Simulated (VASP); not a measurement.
# In (P6_3/mmc) in VASP: a series of runs, part 2 of 2

VASP 6.6.1. The steps go on from the part before.

### 3 Single point, r2SCAN

This run uses another cell than the first one, of 20.59 Å³/atom.

File POSCAR:

```
In
1.0
    3.0275284031      0.0000000000      0.0000000000
   -1.5137642016      2.6219165078      0.0000000000
    0.0000000000      0.0000000000      5.1867237110
In
2
Direct
    0.3333333333      0.6666666667      0.2500000000
    0.6666666667      0.3333333333      0.7500000000
```

File INCAR.step1:

```
SYSTEM = In
PREC = Accurate
ENCUT = 550
ISMEAR = 1
SIGMA = 0.1
LREAL = .False.
LASPH = .True.
NELM = 120
NBANDS = 20
GGA = PE
ALGO = Normal
EDIFF = 1E-5
LWAVE = .True.
LCHARG = .False.
GGA_COMPAT = .False.
```

File INCAR.step2:

```
SYSTEM = In
PREC = Accurate
ENCUT = 550
EDIFF = 1E-6
ISMEAR = 1
SIGMA = 0.1
LREAL = .False.
LASPH = .True.
NELM = 120
ALGO = Normal
ISIF = 2
LWAVE = .False.
LCHARG = .True.
METAGGA = R2SCAN
LMIXTAU = .True.
LELF = .True.
LVHAR = .True.
NBANDS = 20
ISTART = 1
GGA_COMPAT = .False.
```

File KPOINTS:

```
Automatic mesh
0
Gamma
  8 8 4
  0 0 0
```

Potentials or basis: VASP PAW PBE potentials, release 64 (In_d).

Started as:

```console
$ cat potpaw_PBE.64/In_d/POTCAR > POTCAR
$ cp INCAR.step1 INCAR
$ mpirun -np 1 vasp_std > vasp.out
$ cp INCAR.step2 INCAR
$ mpirun -np 1 vasp_std > vasp.out
```

OUTCAR:

```text
SYSTEM = In
   PREC = Accurate
   ENCUT = 550
   EDIFF = 1E-6
   ISMEAR = 1
   LREAL = .False.
   LASPH = .True.
   NELM = 120
   ISIF = 2
   METAGGA = R2SCAN
   ISTART = 1

 ion  position               nearest neighbor table
   1  0.333  0.667  0.250-   2 3.13   2 3.13   2 3.13   2 3.13   2 3.13   2 3.13
   2  0.667  0.333  0.750-   1 3.13   1 3.13   1 3.13   1 3.13   1 3.13   1 3.13

  LATTYP: Found a hexagonal cell.
 ALAT       =     3.0275284031
 C/A-ratio  =     1.7131874653

  Lattice vectors:

 A1 = (   3.0275284031,   0.0000000000,   0.0000000000)
 A2 = (  -1.5137642016,   2.6219165078,   0.0000000000)
 A3 = (   0.0000000000,   0.0000000000,   5.1867237110)

Analysis of symmetry for initial positions (statically):
=====================================================================
 Subroutine PRICEL returns:
 Original cell was already a primitive cell.

 Routine SETGRP: Setting up the symmetry group for a
 hexagonal supercell.

 Subroutine GETGRP returns: Found 24 space group operations
 (whereof 12 operations were pure point group operations)
 out of a pool of 24 trial point group operations.

The static configuration has the point symmetry D_3d.
 The point group associated with its full space group is D_6h.
[... 160 lines left out ...]

  energy without entropy =      -44.47798300  energy(sigma->0) =      -44.47796869

 E-fermi :  10.7255     XC(G=0): -12.4317

 val. band max:       10.7010009805   @ k =   0.5000  -0.0000   0.0000
 cond. band min:      10.7407778703   @ k =   0.2500  -0.0000   0.2500
 fundamental gap:      0.0397768899
 Fermi energy:        10.7254767798

 k-point     1 :       0.0000    0.0000    0.0000
  band No.  band energies     occupation
      1      -5.2870      2.00000
      2      -5.1186      2.00000
      3      -4.9977      2.00000
      4      -4.9977      2.00000
      5      -4.9455      2.00000
      6      -4.9455      2.00000
[... 541 lines left out ...]
     19      21.2262      0.00000
     20      21.2262      0.00000

 [... further k-points ...]

------------------------ aborting loop because EDIFF is reached ----------------------------------------

  FORCE on cell =-STRESS in cart. coord.  units (eV):
  Direction    XX          YY          ZZ          XY          YZ          ZX
  --------------------------------------------------------------------------------------
  -------------------------------------------------------------------------------------
  Total        5.1217057      5.1217057      5.3316007     -0.0000000      0.0000000      0.0000000
  in kB      199.3081264    199.3081264    207.4760638     -0.0000000      0.0000000      0.0000000
  external PRESSURE =     202.0307722 kB  Pullay stress =       0.0000000 kB

 VOLUME and BASIS-vectors are now :
 -----------------------------------------------------------------------------
  energy-cutoff  :      550.00
  volume of cell :       41.17
      direct lattice vectors                 reciprocal lattice vectors
     3.027528403  0.000000000  0.000000000     0.330302434  0.190700199  0.000000000
    -1.513764202  2.621916508  0.000000000     0.000000000  0.381400398  0.000000000
     0.000000000  0.000000000  5.186723711     0.000000000  0.000000000  0.192799936

 POSITION                                       TOTAL-FORCE (eV/Angst)
 -----------------------------------------------------------------------------------
     -0.00000      1.74794      1.29668        -0.000000      0.000000      0.000000
      1.51376      0.87397      3.89004         0.000000     -0.000000      0.000000
 -----------------------------------------------------------------------------------
    total drift:                               -0.000000      0.000000      0.000000

  FREE ENERGIE OF THE ION-ELECTRON SYSTEM (eV)
  ---------------------------------------------------
  free  energy   TOTEN  =       -44.4779615401 eV

  energy  without entropy=      -44.4779830004  energy(sigma->0) =      -44.47796869
```

OUTCAR.step1:

```text
SYSTEM = In
   PREC = Accurate
   ENCUT = 550
   ISMEAR = 1
   LREAL = .False.
   LASPH = .True.
[... 777 lines left out ...]
     -0.00000      1.74794      1.29668        -0.000000      0.000000      0.000000
      1.51376      0.87397      3.89004         0.000000     -0.000000     -0.000000
 -----------------------------------------------------------------------------------
    total drift:                               -0.000000      0.000000      0.000000

  FREE ENERGIE OF THE ION-ELECTRON SYSTEM (eV)
  ---------------------------------------------------
  free  energy   TOTEN  =        -4.3169742362 eV

  energy  without entropy=       -4.3174174823  energy(sigma->0) =       -4.31712198
```

OSZICAR.step1:

```text
N       E                     dE             d eps       ncg     rms          rms(c)
DAV:   1     0.214924592573E+03    0.21492E+03   -0.13635E+04  1236   0.205E+03
DAV:   2     0.115409183082E+02   -0.20338E+03   -0.19922E+03  1212   0.388E+02
DAV:   3    -0.398857110855E+01   -0.15529E+02   -0.15366E+02  1348   0.122E+02
DAV:   4    -0.440693729020E+01   -0.41837E+00   -0.41815E+00  1488   0.213E+01
DAV:   5    -0.442882693076E+01   -0.21890E-01   -0.21889E-01  1784   0.396E+00    0.555E+00
DAV:   6    -0.434110201773E+01    0.87725E-01   -0.11689E-01  1616   0.663E+00    0.265E+00
DAV:   7    -0.431868803525E+01    0.22414E-01   -0.38969E-02  1648   0.348E+00    0.479E-01
DAV:   8    -0.431694919739E+01    0.17388E-02   -0.39506E-03  1588   0.853E-01    0.347E-02
DAV:   9    -0.431697101677E+01   -0.21819E-04   -0.72015E-05  1492   0.755E-02    0.197E-02
DAV:  10    -0.431697423616E+01   -0.32194E-05   -0.63172E-06   776   0.440E-02
   1 F= -.43169742E+01 E0= -.43171220E+01  d E =0.443246E-03
```

Run time: 1.8 min. Hardware: 1 thread of Intel Xeon 8481C, shared host; peak memory 0.18 GiB.

What came out:

```yaml
Free_energy: -44.4780 eV
Pressure: 20.2 GPa
Band_gap_on_the_k_mesh: zero (bands 13 and 14 overlap by 7.22 eV)
```

Caveat: the cell stands under pressure; the PAW data sets were made with another functional, which shifts forces and pressure a little; spin-orbit coupling is left out, which moves the levels of the heavy elements.

The gap in the log of VASP goes by the Fermi energy; the results here count the filled bands.